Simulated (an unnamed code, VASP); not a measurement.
## One calculation of NbSi2, two programs

Contents of POSCAR:

```
NbSi2
1.0
    4.7500244700      0.0000000000      0.0000000000
   -2.3750122400      4.1136432100      0.0000000000
    0.0000000000      0.0000000000      6.5234771700
Nb Si
3 6
Direct
    0.5000000000      0.0000000000      0.0000000000
    0.5000000000      0.5000000000      0.6666700000
    0.0000000000      0.5000000000      0.3333300000
    0.1589700000      0.3179400000      0.0000000000
    0.8410300000      0.1589700000      0.6666700000
    0.6820600000      0.8410300000      0.3333300000
    0.8410300000      0.6820600000      0.0000000000
    0.1589700000      0.8410300000      0.6666700000
    0.3179400000      0.1589700000      0.3333300000
```

INCAR.step1

```
SYSTEM = NbSi2
PREC = Accurate ; ENCUT = 520
ISMEAR = -1 ; SIGMA = 0.1
LREAL = .FALSE. ; LASPH = .TRUE.
NELM = 80 ; NBANDS = 42
GGA = PE ; ALGO = Normal
EDIFF = 1E-4 ; LWAVE = .TRUE.
LCHARG = .FALSE.
```

The input INCAR.step2:

```
SYSTEM = NbSi2
PREC = Accurate ; ENCUT = 520
EDIFF = 1E-7 ; ISMEAR = -1
SIGMA = 0.1 ; LREAL = .FALSE.
LASPH = .TRUE. ; NELM = 80
ALGO = Normal ; ISIF = 2
LWAVE = .FALSE. ; LCHARG = .TRUE.
METAGGA = R2SCAN ; LMIXTAU = .TRUE.
LELF = .TRUE. ; LVHAR = .TRUE.
NBANDS = 42 ; ISTART = 1
```

File KPOINTS:

```
Automatic mesh
0
G
  8 8 5
  0 0 0
```

Input for the unnamed code:

```yaml
crystal:
  lattice:
    - [4.75002447, 0.0, 0.0]
    - [-2.37501224, 4.11364321, 0.0]
    - [0.0, 0.0, 6.52347717]
  atoms:
    - { symbol: Nb, position: [0.5, 0.0, 0.0] }
    - { symbol: Nb, position: [0.5, 0.5, 0.66667] }
    - { symbol: Nb, position: [0.0, 0.5, 0.33333] }
    - { symbol: Si, position: [0.15897, 0.31794, 0.0] }
    - { symbol: Si, position: [0.84103, 0.15897, 0.66667] }
    - { symbol: Si, position: [0.68206, 0.84103, 0.33333] }
    - { symbol: Si, position: [0.84103, 0.68206, 0.0] }
    - { symbol: Si, position: [0.15897, 0.84103, 0.66667] }
    - { symbol: Si, position: [0.31794, 0.15897, 0.33333] }
  symmetry: { tolerance: 0.0003 }
kpoints:
  mp_grid: { grid: [8, 8, 5], shift: [0, 0, 0] }
  band_path:
    path:
      - [0.0, 0.0, 0.0]
      - [0.5, 0.0, 0.0]
      - [0.33333333, 0.33333333, 0.0]
      - [0.0, 0.0, 0.0]
      - [0.0, 0.0, 0.5]
      - [0.5, 0.0, 0.5]
      - [0.33333333, 0.33333333, 0.5]
      - [0.0, 0.0, 0.5]
      - [0.5, 0.0, 0.5]
      - [0.5, 0.0, 0.0]
      - [0.33333333, 0.33333333, 0.5]
    npoints: 6
magnetization:
  spin_polarized: false
scf:
  occupations: { method: fermi_dirac }
  lower_state_search: "off"
  max_iter: 200
hamiltonian:
  pseudopotentials: { kind: paw }
  xc: r2scan
basis:
  ecutwfc: 500
  fft_grid_basis: typed
output:
  forces: true
  stress: true
  eigenvalues: true
  bader: true
  populations: true
  elf: true
  write_potential: true
  volumetric_format: npy
  dos:
    e_range: [-12, 8]
    de: 0.05
    projected: { site_lists: { Nb: [Nb], Si: [Si] } }
checkpoint:
  read: saved_state
```

Alike in both runs: task single point; functional r2SCAN; k mesh 8 × 8 × 5; no spin polarisation.

|  | VASP | unnamed code |
| --- | --- | --- |
| version | VASP 6.6.1 | unnamed code |
| potentials or method | VASP PAW PBE potentials, release 64 (Nb_sv, Si) | PAW plane waves |
| plane-wave cutoff (eV) | 520 | 500 |
| occupations | fermi-dirac, width 0.1 eV | fermi-dirac |
| valence electrons in the cell | 63 | 63 |

```tsv
	VASP	unnamed code	unnamed code less VASP
pressure (GPa)	5.2	5.4	+0.21
traceless stress, the component that is largest in VASP (GPa)	0.56	0.62	+0.063
rms of the force components (eV/Å)	0.014	0.014	-0.0002
```

VASP's potentials were made for PBE, not for r2SCAN. Atom by atom the forces differ by 0.000 eV/Å (rms over components). The unnamed code's warnings: structure snapped to symmetry.
